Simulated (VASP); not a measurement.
# B3As4 (I-42m) in VASP: a series of runs

The runs below take B3As4 through single point, with PBE.

All numbers are computed with VASP 6.6.1; they aren't measurements. Logs are shortened: lines on timing, memory, paths and dates and some standing lists are left out, and cuts for length are marked.

### 1 The cell of the first run

The structure is tetragonal, space group I-42m (No. 121). Conventional cell: a = 4.693 Å, b = 4.693 Å, c = 9.991 Å, α = 90.00°, β = 90.00°, γ = 90.00°. Within 2.7 Å of B (site symmetry -4) lie 4 As at 2.06 Å. B (site symmetry -42m) has 4 As at 2.09 Å within 2.8 Å. As (site symmetry m) has 3 B at 2.06 to 2.09 Å within 2.7 Å.

### 2 Single point, PBE

INCAR

```
PREC = Accurate ; ENCUT = 500
EDIFF = 1E-6 ; ISMEAR = 0
SIGMA = 0.2 ; LREAL = F
LASPH = T ; NELM = 120
ALGO = Normal ; ISIF = 2
LWAVE = F ; LCHARG = F
GGA = PE ; NBANDS = 24
GGA_COMPAT = F
```

KPOINTS

```
Automatic mesh
0
Gamma
  6 6 6
```

POSCAR

```
B3As4
1.0
    4.6926906863      0.0000000000      0.0000000000
    0.0000000000      4.6926906863      0.0000000000
   -2.3463453432     -2.3463453432      4.9953651531
B As
3 4
Direct
    0.2500000000      0.7500000000      0.5000000000
    0.7500000000      0.2500000000      0.5000000000
    0.5000000000      0.5000000000      0.0000000000
    0.1228434764      0.1228434764      0.7458819651
    0.6230384888      0.6230384888      0.7458819651
    0.8771565236      0.3769615112      0.2541180349
    0.3769615112      0.8771565236      0.2541180349
```

Potentials or basis: VASP PAW PBE potentials, release 64 (B, As).

Command:

```sh
$ cat potpaw_PBE.64/B/POTCAR potpaw_PBE.64/As/POTCAR > POTCAR
$ mpirun -np 1 vasp_std > vasp.out
```

OUTCAR:

```text
PREC = Accurate
   ENCUT = 500
   EDIFF = 1E-6
   ISMEAR = 0
   LREAL = F
   LASPH = T
   NELM = 120
   ISIF = 2
   GGA = PE

 ion  position               nearest neighbor table
   1  0.250  0.750  0.500-   7 2.06   4 2.06   5 2.06   6 2.06
   2  0.750  0.250  0.500-   6 2.06   4 2.06   5 2.06   7 2.06
   3  0.500  0.500  0.000-   4 2.09   6 2.09   7 2.09   5 2.09
   4  0.123  0.123  0.746-   1 2.06   2 2.06   3 2.09
   5  0.623  0.623  0.746-   1 2.06   2 2.06   3 2.09
   6  0.877  0.377  0.254-   2 2.06   1 2.06   3 2.09
   7  0.377  0.877  0.254-   1 2.06   2 2.06   3 2.09

  LATTYP: Found a body centered tetragonal cell.
 ALAT       =     4.6926906863
 C/A-ratio  =     2.1289982601

  Lattice vectors:

 A1 = (   2.3463453432,  -2.3463453431,  -4.9953651531)
 A2 = (  -2.3463453431,   2.3463453432,  -4.9953651531)
 A3 = (   2.3463453431,   2.3463453431,   4.9953651531)

Analysis of symmetry for initial positions (statically):
=====================================================================
 Subroutine PRICEL returns:
 Original cell was already a primitive cell.

 Routine SETGRP: Setting up the symmetry group for a
 body centered tetragonal supercell.

 Subroutine GETGRP returns: Found  8 space group operations
 (whereof  8 operations were pure point group operations)
 out of a pool of 16 trial point group operations.

The static configuration has the point symmetry D_2d.

Analysis of symmetry for dynamics (positions and initial velocities):
=====================================================================
 Subroutine PRICEL returns:
 Original cell was already a primitive cell.

 Routine SETGRP: Setting up the symmetry group for a
 body centered tetragonal supercell.

 Subroutine GETGRP returns: Found  8 space group operations
 (whereof  8 operations were pure point group operations)
 out of a pool of 16 trial point group operations.

The dynamic configuration has the point symmetry D_2d.

 Subroutine INISYM returns: Found  8 space group operations
 (whereof  8 operations are pure point group operations),
 and found     1 'primitive' translations

----------------------------------------------------------------------------------------

                                     Primitive cell

  volume of cell :     110.0047

  direct lattice vectors                    reciprocal lattice vectors
[... 102 lines left out ...]
   NFREE  =      0    steps in history (QN), initial steepest desc. (CG)
   ISIF   =      2    stress and relaxation
   ISYM   =      2    0-nonsym 1-usesym 2-fastsym
   POTIM  = 0.5000    time-step for ionic-motion
   TEBEG  =    0.0;   TEEND  =   0.0 temperature during run
   PSTRESS=    0.0 pullay stress
   NELECT =      29.0000    total number of electrons
   NUPDOWN=      -1.0000    fix difference up-down
   EMIN   =  10.00;   EMAX   =-10.00  energy-range for DOS
   EFERMI =   0.00;   METHOD = LEGACY
   ISMEAR =     0;   SIGMA  =   0.20  broadening in eV -4-tet -1-fermi 0-gaus
   EFERMI_NEDOS =   21; number of points for ismear=-14 and -15
   IALGO  =     38    algorithm
   IMIX   =      4    mixing-type and parameters
     AMIX     =   0.40;   BMIX     =  1.00
     AMIX_MAG =   1.60;   BMIX_MAG =  1.00
  volume/ion in A,a.u.               =      15.71       106.05
  Fermi-wavevector in a.u.,A,eV,Ry     =   1.049713  1.983669 14.992216  1.101897
  Thomas-Fermi vector in A             =   2.184687
   LORBIT       =      0    0 simple, 1 ext, 2 COOP (PROOUT), +10 PAW based schemes
   GGA     = PE    functional components
   LHFCALC =     F    Hartree Fock is set to
   AEXX    =    0.0000 exact exchange contribution
   IVDW    =     0    specifies the selected vdW correction
   LEPSILON=     F    determine dielectric tensor
   LRPA    =     F    only Hartree local field effects (RPA)
 non-spin polarized calculation
 Gauss-broadening in eV      SIGMA  =   0.20
  energy-cutoff  :      500.00
  volume of cell :      110.00
 maximum number of plane-waves:      2810
 NGX is ok and might be reduce to    36

 number of electron      29.0000000 magnetization

 Free energy of the ion-electron system (eV)
  ---------------------------------------------------
  ext. energy  EPLUGINS =         0.00000000
  ---------------------------------------------------
  free energy    TOTEN  =       -37.10016264 eV

  energy without entropy =      -37.05925328  energy(sigma->0) =      -37.07970796

 E-fermi :   4.9172     XC(G=0): -10.2223

 val. band max:        4.8533132744   @ k =   0.1667   0.0000   0.3333
 cond. band min:       4.9366199165   @ k =   0.3333   0.0000   0.0000
 fundamental gap:      0.0833066421
 Fermi energy:         4.9171573127

 k-point     1 :       0.0000    0.0000    0.0000
  band No.  band energies     occupation
      1      -9.6174      2.00000
      2      -5.8869      2.00000
      3      -5.2827      2.00000
      4      -5.2827      2.00000
      5      -3.2947      2.00000
      6      -2.7763      2.00000
[... 637 lines left out ...]
     23      10.8109      0.00000
     24      11.3995      0.00000

 [... further k-points ...]

------------------------ aborting loop because EDIFF is reached ----------------------------------------

  FORCE on cell =-STRESS in cart. coord.  units (eV):
  Direction    XX          YY          ZZ          XY          YZ          ZX
  --------------------------------------------------------------------------------------
  -------------------------------------------------------------------------------------
  Total        0.4528005      0.4528005      0.1313057      0.0000000     -0.0000000     -0.0000000
  in kB        6.5948716      6.5948716      1.9124195      0.0000000     -0.0000000     -0.0000000
  external PRESSURE =       5.0340542 kB  Pullay stress =       0.0000000 kB

 VOLUME and BASIS-vectors are now :
 -----------------------------------------------------------------------------
  energy-cutoff  :      500.00
  volume of cell :      110.00
      direct lattice vectors                 reciprocal lattice vectors
     4.692690686  0.000000000  0.000000000     0.213097361  0.000000000  0.100092783
     0.000000000  4.692690686  0.000000000     0.000000000  0.213097361  0.100092783
    -2.346345343 -2.346345343  4.995365153     0.000000000  0.000000000  0.200185566

 POSITION                                       TOTAL-FORCE (eV/Angst)
 -----------------------------------------------------------------------------------
     -0.00000      2.34635      2.49768         0.000000      0.000000      0.000000
      2.34635     -0.00000      2.49768         0.000000      0.000000      0.000000
      2.34635      2.34635      0.00000         0.000000      0.000000      0.000000
     -1.17363     -1.17363      3.72595        -0.020540     -0.020540      0.028631
      1.17363      1.17363      3.72595         0.020540      0.020540      0.028631
      3.51998      1.17272      1.26941         0.020540     -0.020540     -0.028631
      1.17272      3.51998      1.26941        -0.020540      0.020540     -0.028631
 -----------------------------------------------------------------------------------
    total drift:                                0.000001      0.000001     -0.000001

  FREE ENERGIE OF THE ION-ELECTRON SYSTEM (eV)
  ---------------------------------------------------
  free  energy   TOTEN  =       -37.1001626356 eV

  energy  without entropy=      -37.0592532804  energy(sigma->0) =      -37.07970796
```

stdout:

```text
POSCAR found type information on POSCAR B As
 POSCAR found :  2 types and       7 ions
 scaLAPACK will be used
 LDA part: xc-table for (Slater+PW92), standard interpolation
 POSCAR, INCAR and KPOINTS ok, starting setup
 FFT: planning ... GRIDC
 FFT: planning ... GRID_SOFT
 FFT: planning ... GRID
 WAVECAR not read
 entering main loop
```

Wall time 1.7 min (1 thread of Intel Xeon 8481C, shared host); peak memory 0.26 GiB.

Results:

| Item | Value |
| --- | --- |
| Free energy | -37.1002 eV |
| Pressure | 0.5 GPa |
| Largest force | 0.041 eV/Å |
| Band gap on the k mesh | zero (an odd number of electrons rules out a gap without spin polarisation) |

Forces in eV/Å, atoms in the order of the input:
```
B    0.000  0.000  0.000
B    0.000  0.000  0.000
B    0.000  0.000  0.000
As  -0.021 -0.021  0.029
As   0.021  0.021  0.029
As   0.021 -0.021 -0.029
As  -0.021  0.021 -0.029
```

Levels at points of the mesh, in eV from the Fermi level:
| k point | band 10 | band 11 | band 12 | band 13 | band 14 | band 15 | band 16 | band 17 | band 18 | band 19 |
| --- | --- | --- | --- | --- | --- | --- | --- | --- | --- | --- |
| (0.00, 0.00, 0.00) | -4.08 | -3.91 | -2.35 | -2.35 | 0.98 | 1.93 | 1.93 | 2.69 | 2.89 | 4.06 |
| (0.50, 0.00, 0.00) | -3.55 | -3.35 | -2.49 | -1.93 | -0.94 | -0.71 | 0.02 | 3.68 | 4.33 | 4.70 |
| (0.50, 0.50, 0.00) | -3.66 | -1.68 | -1.26 | -1.16 | -0.32 | 1.26 | 1.33 | 3.26 | 3.98 | 4.41 |
| (0.00, 0.00, 0.50) | -3.38 | -2.56 | -2.08 | -2.08 | -1.39 | 0.20 | 0.20 | 2.09 | 2.36 | 2.69 |

Caveat: an odd number of electrons without spin polarisation forces a metal; a magnetic or distorted state may lie lower.

### 3 Single point, PBE (atoms taken out)

INCAR

```
  PREC = Accurate
  ENCUT = 500
  EDIFF = 1E-6
  ISMEAR = 0
  SIGMA = 0.1
  LREAL = F
  LASPH = T
  NELM = 120
  ALGO = Normal
  ISIF = 2
  LWAVE = F
  LCHARG = F
  GGA = PE
  NBANDS = 24
  GGA_COMPAT = F
```

KPOINTS

```
regular mesh
0
Gamma
  6 6 6
```

POSCAR

```
B3As4
1.0
   -2.3393956708      2.3393956708      4.9939541214
    2.3393956708     -2.3393956708      4.9939541214
    2.3393956708      2.3393956708     -4.9939541214
B As
3 4
Direct
    0.7500000000      0.2500000000      0.5000000000
    0.2500000000      0.7500000000      0.5000000000
    0.5000000000      0.5000000000      0.0000000000
    0.1202276258      0.1202276258      0.4940653515
    0.6261622743      0.6261622743      0.5059346485
    0.3738377257      0.8797723742      0.0000000000
    0.8797723742      0.3738377257      0.0000000000
```

Potentials or basis: VASP PAW PBE potentials, release 64 (B, As).

Command:

```sh
$ cat potpaw_PBE.64/B/POTCAR potpaw_PBE.64/As/POTCAR > POTCAR
$ mpirun -np 1 vasp_std > vasp.out
```

It took 2.1 min on 1 thread of AMD EPYC (Zen 3), shared host; peak memory 0.31 GiB.

It converged, with:

```
Free energy            : -37.0813 eV
Pressure               : 0.5 GPa
Largest force          : 0.064 eV/Å
Band gap on the k mesh : zero (an odd number of electrons rules out a gap without spin polarisation)
```

Forces on the atoms (eV/Å):
```
B    0.000  0.000  0.000
B    0.000  0.000  0.000
B    0.000  0.000  0.000
As   0.025  0.025  0.053
As  -0.025 -0.025  0.053
As  -0.025  0.025 -0.053
As   0.025 -0.025 -0.053
```

Stress tensor (GPa, compression positive):
```
0.80 0.00 0.00
0.00 0.80 0.00
0.00 0.00 0.02
```

Levels at points of the mesh, in eV from the Fermi level:
| k point | band 11 | band 12 | band 13 | band 14 | band 15 | band 16 | band 17 | band 18 |
| --- | --- | --- | --- | --- | --- | --- | --- | --- |
| (0.00, 0.00, 0.00) | -4.02 | -2.36 | -2.36 | 1.01 | 1.98 | 1.98 | 2.74 | 2.89 |
| (0.50, 0.00, 0.00) | -3.34 | -2.46 | -1.97 | -0.98 | -0.72 | 0.02 | 3.69 | 4.34 |
| (0.50, 0.50, 0.00) | -1.66 | -1.22 | -1.13 | -0.31 | 1.28 | 1.35 | 3.31 | 3.94 |
| (0.50, 0.50, 0.50) | -2.58 | -2.05 | -2.05 | -1.43 | 0.21 | 0.21 | 2.07 | 2.32 |

Caveat: the cell differs from its parent crystal (atoms taken out); an odd number of electrons without spin polarisation forces a metal; a magnetic or distorted state may lie lower.

The gap in the log of VASP goes by the Fermi energy; the results here count the filled bands.